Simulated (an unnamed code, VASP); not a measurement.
## One calculation of HfO3, two programs

INCAR

```
ALGO = Normal
EDIFF = 1E-6
EDIFFG = -0.04
ENCUT = 600
GGA = PE
IBRION = 2
ISIF = 3
ISMEAR = 0
LASPH = T
LCHARG = F
LREAL = F
LWAVE = F
NELM = 100
NSW = 90
PREC = Accurate
SIGMA = 0.1
```

KPOINTS

```
k-points
0
Gamma
  8 8 2
```

The input POSCAR:

```
HfO3
1.0
    1.4504403900     -1.9973736800      0.0000000000
    1.4504403900      1.9973736800      0.0000000000
    0.0000000000      0.0000000000      7.9733936800
Hf O
1 3
Direct
    0.0000000000      0.0000000000      0.0000000000
    0.5000000000      0.5000000000      0.7470129700
    0.0000000000      0.0000000000      0.5000000000
    0.5000000000      0.5000000000      0.2529870300
```

Input for the unnamed code:

```yaml
crystal:
  lattice:
    - [1.45044039, -1.99737368, 0.0]
    - [1.45044039, 1.99737368, 0.0]
    - [0.0, 0.0, 7.97339368]
  atoms:
    - { symbol: Hf, position: [0.0, 0.0, 0.0] }
    - { symbol: O, position: [0.5, 0.5, 0.74701297] }
    - { symbol: O, position: [0.0, 0.0, 0.5] }
    - { symbol: O, position: [0.5, 0.5, 0.25298703] }
basis:
  ecutwfc: 420
kpoints:
  mp_grid: { grid: [8, 8, 2] }
hamiltonian:
  xc: pbe
scf:
  occupations: { method: gaussian, width: 0.1 }
  lower_state_search: "off"
output:
  forces: true
  stress: true
  eigenvalues: true
relax:
  adjacent_minimum: "off"
  f_tol: 0.04
  max_steps: 70
  cell: { stress_tol: 0.4 }
```

Change from the starting cell: species swapped into the VFe3 type (Cmmm, No. 65).

Alike in both runs: task relaxation of cell and atoms; functional PBE; k mesh 8 × 8 × 2; occupations gaussian, width 0.1 eV; no spin polarisation.

|  | VASP | unnamed code |
| --- | --- | --- |
| version | VASP 6.6.1 | unnamed code |
| potentials or method | VASP PAW PBE potentials, release 64 (Hf_pv, O), cutoff 600 eV | scalar-relativistic, plane waves, PAW |
| valence electrons in the cell | 28 | 44 |

|  | VASP | unnamed code | unnamed code less VASP |
| --- | --- | --- | --- |
| gap on the k mesh at the Fermi level, each at its own relaxed structure (eV) | none | none | - |
| relaxed volume (Å³/atom) | 9.62 | 10.07 | +0.449 |
| relaxed cell length with the largest relative difference (Å) | 3.044 | 3.107 | +0.0631 |

A gap of «none» marks a metal or a gap that the smearing closes. VASP's potentials hold 28 valence electrons a cell and the unnamed code's 44, so a difference there can come from the potentials and not from the codes.

The k mesh is coarse, so the values compare programs but aren't converged. Neither program's run includes spin-orbit coupling. Noted on VASP's run: the volume moved by over 15 %.

Cost of the runs:

|  | unnamed code | VASP |
| --- | --- | --- |
| wall time | 212 s | not given |
| run on | 1 thread | 1 core |
| processor | AMD EPYC (Zen 3) | Intel Xeon 8259CL |
| launch command | `dft run input.yaml --threads 1 --pin off --max-ram 2560MiB --backend cpu --events-out ev --progress --plain --runs-dir out` | `mpirun -np 1 vasp_std > vasp.out` |

Each run was timed once on a shared host, so it is rough. The unnamed code's time covers its whole relaxation, of 33 steps. The unnamed code was a development build. These times show the scale of the cost.
